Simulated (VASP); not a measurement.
# Mo (Im-3m) in VASP: a series of runs

Mo is run at these levels: LDA; tasks: single point.

All numbers are computed with VASP 6.6.1; they aren't measurements. Logs are shortened: lines on timing, memory, paths and dates and some standing lists are left out, and cuts for length are marked.

## (1) The cell of the first run

Symmetry: Im-3m, No. 229, cubic system. The conventional cell has a = 3.147 Å, b = 3.147 Å, c = 3.147 Å, α = 90.00°, β = 90.00°, γ = 90.00°. Within 3.6 Å of Mo (site symmetry m-3m) lie 14 Mo at 2.73 to 3.15 Å.

## (2) Single point, LDA

INCAR reads:

```
ALGO = Normal ; EDIFF = 1E-6
ENCUT = 500 ; GGA = CA
GGA_COMPAT = False ; ISIF = 2
ISMEAR = -1 ; LASPH = True
LCHARG = False ; LREAL = False
LWAVE = False ; NBANDS = 13
NELM = 120 ; PREC = Accurate
SIGMA = 0.1
```

KPOINTS reads:

```
k-points
0
Gamma
  12 12 12
```

POSCAR reads:

```
Mo
1.0
   -1.5734150000      1.5734150000      1.5734150000
    1.5734150000     -1.5734150000      1.5734150000
    1.5734150000      1.5734150000     -1.5734150000
Mo
1
Direct
    0.0000000000      0.0000000000      0.0000000000
```

Potentials or basis: VASP PAW LDA potentials, release 64 (Mo_sv).

Command:

```bash
$ cat potpaw_LDA.64/Mo_sv/POTCAR > POTCAR
$ mpirun -np 1 vasp_std > vasp.out
```

OUTCAR:

```text
EDIFF = 1E-6
   ENCUT = 500
   GGA = CA
   ISIF = 2
   ISMEAR = -1
   LASPH = True
   LREAL = False
   NELM = 120
   PREC = Accurate

 ion  position               nearest neighbor table
   1  0.000  0.000  0.000-

  LATTYP: Found a body centered cubic cell.
 ALAT       =     3.1468300000

  Lattice vectors:

 A1 = (  -1.5734150000,   1.5734150000,   1.5734150000)
 A2 = (   1.5734150000,  -1.5734150000,   1.5734150000)
 A3 = (   1.5734150000,   1.5734150000,  -1.5734150000)

Analysis of symmetry for initial positions (statically):
=====================================================================
 Subroutine PRICEL returns:
 Original cell was already a primitive cell.

 Routine SETGRP: Setting up the symmetry group for a
 body centered cubic supercell.

 Subroutine GETGRP returns: Found 48 space group operations
 (whereof 48 operations were pure point group operations)
 out of a pool of 48 trial point group operations.

The static configuration has the point symmetry O_h .

Analysis of symmetry for dynamics (positions and initial velocities):
=====================================================================
 Subroutine PRICEL returns:
 Original cell was already a primitive cell.

 Routine SETGRP: Setting up the symmetry group for a
 body centered cubic supercell.

 Subroutine GETGRP returns: Found 48 space group operations
 (whereof 48 operations were pure point group operations)
 out of a pool of 48 trial point group operations.

The dynamic configuration has the point symmetry O_h .

 Subroutine INISYM returns: Found 48 space group operations
 (whereof 48 operations are pure point group operations),
 and found     1 'primitive' translations

----------------------------------------------------------------------------------------

                                     Primitive cell

  volume of cell :      15.5808

  direct lattice vectors                    reciprocal lattice vectors
    -1.573415000  1.573415000  1.573415000     0.000000000  0.317780115  0.317780115
     1.573415000 -1.573415000  1.573415000     0.317780115  0.000000000  0.317780115
     1.573415000  1.573415000 -1.573415000     0.317780115  0.317780115  0.000000000

  length of vectors
     2.725234721  2.725234721  2.725234721     0.449408949  0.449408949  0.449408949

  position of ions in fractional coordinates (direct lattice)
     0.000000000  0.000000000  0.000000000

  ion indices of the primitive-cell ions
   primitive index   ion index
                 1           1

----------------------------------------------------------------------------------------

 KPOINTS: k-points

Automatic generation of k-mesh.
 Grid dimensions read from file:
 generate k-points for:   12   12   12

 Generating k-lattice:

  Cartesian coordinates                     Fractional coordinates (reciprocal lattice)
     0.000000000  0.026481676  0.026481676     0.083333333  0.000000000  0.000000000
     0.026481676  0.000000000  0.026481676     0.000000000  0.083333333  0.000000000
     0.026481676  0.026481676  0.000000000     0.000000000  0.000000000  0.083333333

  Length of vectors
     0.037450746  0.037450746  0.037450746

  Shift w.r.t. Gamma in fractional coordinates (k-lattice)
     0.000000000  0.000000000  0.000000000

 Subroutine IBZKPT returns following result:
 ===========================================

 Found     72 irreducible k-points:

 Following reciprocal coordinates:
            Coordinates               Weight
  0.000000  0.000000  0.000000      1.000000
  0.083333  0.000000  0.000000     12.000000
  0.166667  0.000000  0.000000     12.000000
  0.250000  0.000000  0.000000     12.000000
  0.333333  0.000000  0.000000     12.000000
  0.416667  0.000000  0.000000     12.000000
[... 16 lines left out ...]
  0.333333  0.083333  0.083333     24.000000
  0.416667  0.083333  0.083333     12.000000
 [... further k-points ...]
   k-points           NKPTS =     72   k-points in BZ     NKDIM =     72   number of bands    NBANDS=     13
   number of dos      NEDOS =    301   number of ions     NIONS =      1
   total plane-waves  NPLWV =   8000
   dimension x,y,z NGX =    20 NGY =   20 NGZ =   20
   dimension x,y,z NGXF=    40 NGYF=   40 NGZF=   40
   ions per type =               1
   NGX,Y,Z   is equivalent  to a cutoff of  12.20, 12.20, 12.20 a.u.
   NGXF,Y,Z  is equivalent  to a cutoff of  24.40, 24.40, 24.40 a.u.
 SYSTEM =  unknown system
   PREC   = accura    normal or accurate (medium, high low for compatibility)
   ISTART =      0    job   : 0-new  1-cont  2-samecut
   ICHARG =      2    charge: 1-file 2-atom 10-const
   ISPIN  =      1    spin polarized calculation?
   LNONCOLLINEAR =      F non collinear calculations
   LSORBIT =      F    spin-orbit coupling
   LASPH  =      T    aspherical Exc in radial PAW
   ENCUT  =  500.0 eV  36.75 Ry    6.06 a.u.   4.97  4.97  4.97*2*pi/ulx,y,z
   NELM   =    120;   NELMIN=  2; NELMDL= -5     # of ELM steps
   EDIFF  = 0.1E-05   stopping-criterion for ELM
   LREAL  =      F    real-space projection
   EDIFFG = 0.1E-04   stopping-criterion for IOM
   NSW    =      0    number of steps for IOM
   IBRION =     -1    ionic relax: 0-MD 1-quasi-New 2-CG
   NFREE  =      0    steps in history (QN), initial steepest desc. (CG)
   ISIF   =      2    stress and relaxation
   ISYM   =      2    0-nonsym 1-usesym 2-fastsym
   POTIM  = 0.5000    time-step for ionic-motion
   TEBEG  =    0.0;   TEEND  =   0.0 temperature during run
   PSTRESS=    0.0 pullay stress
   NELECT =      14.0000    total number of electrons
   NUPDOWN=      -1.0000    fix difference up-down
   EMIN   =  10.00;   EMAX   =-10.00  energy-range for DOS
   EFERMI =   0.00;   METHOD = LEGACY
   ISMEAR =    -1;   SIGMA  =   0.10  broadening in eV -4-tet -1-fermi 0-gaus
   EFERMI_NEDOS =   21; number of points for ismear=-14 and -15
   IALGO  =     38    algorithm
   IMIX   =      4    mixing-type and parameters
     AMIX     =   0.40;   BMIX     =  1.00
     AMIX_MAG =   1.60;   BMIX_MAG =  1.00
  volume/ion in A,a.u.               =      15.58       105.14
  Fermi-wavevector in a.u.,A,eV,Ry     =   1.579747  2.985289 33.954710  2.495601
  Thomas-Fermi vector in A             =   2.680079
   LORBIT       =      0    0 simple, 1 ext, 2 COOP (PROOUT), +10 PAW based schemes
   GGA     = CA    functional components
   LHFCALC =     F    Hartree Fock is set to
   AEXX    =    0.0000 exact exchange contribution
   IVDW    =     0    specifies the selected vdW correction
   LEPSILON=     F    determine dielectric tensor
   LRPA    =     F    only Hartree local field effects (RPA)
 non-spin polarized calculation
  energy-cutoff  :      500.00
  volume of cell :       15.58
 maximum number of plane-waves:       420
   NGX =  9   NGY =  9   NGZ =  9

 number of electron      14.0000001 magnetization

 Free energy of the ion-electron system (eV)
  ---------------------------------------------------
  ext. energy  EPLUGINS =         0.00000000
  ---------------------------------------------------
  free energy    TOTEN  =       -12.13935266 eV

  energy without entropy =      -12.12567424  energy(sigma->0) =      -12.13251345

 E-fermi :  12.4614     XC(G=0): -13.6217

 val. band max:       12.3850501496   @ k =  -0.1667   0.2500   0.0833
 cond. band min:      12.4863125400   @ k =   0.5000   0.5000   0.0833
 fundamental gap:      0.1012623905
 Fermi energy:        12.4614142287

 k-point     1 :       0.0000    0.0000    0.0000
  band No.  band energies     occupation
      1     -48.4176      2.00000
      2     -21.8505      2.00000
      3     -21.8505      2.00000
      4     -21.8505      2.00000
      5       5.2794      2.00000
      6      11.1381      2.00000
      7      11.1381      2.00000
      8      11.1381      2.00000
      9      14.1482      0.00000
     10      14.1482      0.00000
     11      27.3498      0.00000
     12      27.3498      0.00000
     13      27.3498      0.00000

 k-point     2 :       0.0833    0.0000    0.0000
  band No.  band energies     occupation
      1     -48.3996      2.00000
      2     -21.9535      2.00000
      3     -21.8823      2.00000
      4     -21.8513      2.00000
      5       5.5857      2.00000
      6      10.9666      2.00000
      7      11.1064      2.00000
      8      11.4282      1.99993
      9      13.9092      0.00000
     10      14.1539      0.00000
     11      27.5718      0.00000
     12      27.8679      0.00000
     13      27.9410      0.00000

 k-point     3 :       0.1667    0.0000    0.0000
  band No.  band energies     occupation
      1     -48.3500      2.00000
      2     -22.2295      2.00000
      3     -21.9682      2.00000
      4     -21.8535      2.00000
      5       6.3917      2.00000
      6      10.5311      2.00000
      7      10.9585      2.00000
      8      12.2716      1.73947
      9      13.5772      0.00003
     10      14.1941      0.00000
     11      27.8880      0.00000
     12      29.0089      0.00000
     13      29.3306      0.00000
[... 305 lines left out ...]
 k-point    23 :       0.3333    0.0833    0.0833
  band No.  band energies     occupation
      1     -48.1537      2.00000
      2     -23.1314      2.00000
      3     -22.3316      2.00000
      4     -21.9563      2.00000
      5       7.8659      2.00000
      6       9.1765      2.00000
      7      12.1872      1.87892
      8      14.2820      0.00000
      9      14.7595      0.00000
     10      18.2368      0.00000
     11      24.5741      0.00000
     12      25.4561      0.00000
     13      29.0781      0.00000

 k-point    24 :       0.4167    0.0833    0.0833
  band No.  band energies     occupation
      1     -48.1369      2.00000
      2     -23.1939      2.00000
      3     -22.3771      2.00000
      4     -21.9594      2.00000
      5       7.7461      2.00000
      6       9.0889      2.00000
      7      12.8896      0.02725
      8      14.3521      0.00000
      9      14.8418      0.00000
     10      18.9595      0.00000
     11      23.5900      0.00000
     12      25.0500      0.00000
     13      28.5503      0.00000

 [... further k-points ...]

------------------------ aborting loop because EDIFF is reached ----------------------------------------

  FORCE on cell =-STRESS in cart. coord.  units (eV):
  Direction    XX          YY          ZZ          XY          YZ          ZX
  --------------------------------------------------------------------------------------
  -------------------------------------------------------------------------------------
  Total       -0.7993165     -0.7993165     -0.7993165      0.0000000     -0.0000000      0.0000000
  in kB      -82.1938873    -82.1938873    -82.1938873      0.0000000     -0.0000000      0.0000000
  external PRESSURE =     -82.1938873 kB  Pullay stress =       0.0000000 kB

 VOLUME and BASIS-vectors are now :
 -----------------------------------------------------------------------------
  energy-cutoff  :      500.00
  volume of cell :       15.58
      direct lattice vectors                 reciprocal lattice vectors
    -1.573415000  1.573415000  1.573415000     0.000000000  0.317780115  0.317780115
     1.573415000 -1.573415000  1.573415000     0.317780115  0.000000000  0.317780115
     1.573415000  1.573415000 -1.573415000     0.317780115  0.317780115  0.000000000

 POSITION                                       TOTAL-FORCE (eV/Angst)
 -----------------------------------------------------------------------------------
      0.00000      0.00000      0.00000         0.000000     -0.000000     -0.000000
 -----------------------------------------------------------------------------------
    total drift:                                0.000000      0.000000      0.000000

  FREE ENERGIE OF THE ION-ELECTRON SYSTEM (eV)
  ---------------------------------------------------
  free  energy   TOTEN  =       -12.1393526551 eV

  energy  without entropy=      -12.1256742365  energy(sigma->0) =      -12.13251345
```

It took 8.7 s on 1 thread of Intel Xeon 8481C, shared host; peak memory 0.12 GiB.

What came out:

```
Free energy            : -12.1394 eV
Pressure               : -8.2 GPa
Band gap on the k mesh : zero (bands 7 and 8 overlap by 5.41 eV)
```

Levels at points of the mesh, in eV from the Fermi level:
```
           k point  band 5  band 6  band 7  band 8  band 9  band 10
(0.00, 0.00, 0.00)   -7.18   -1.32   -1.32   -1.32    1.69     1.69
(0.50, 0.00, 0.00)   -5.30   -3.37    1.73    1.75    2.35     4.86
(0.50, 0.50, 0.50)   -5.43   -5.43    4.09    4.09    4.09     9.13
```

Caveat: the cell stands under tension.

[end of part 1 of 2]

The gap in the log of VASP goes by the Fermi energy; the results here count the filled bands.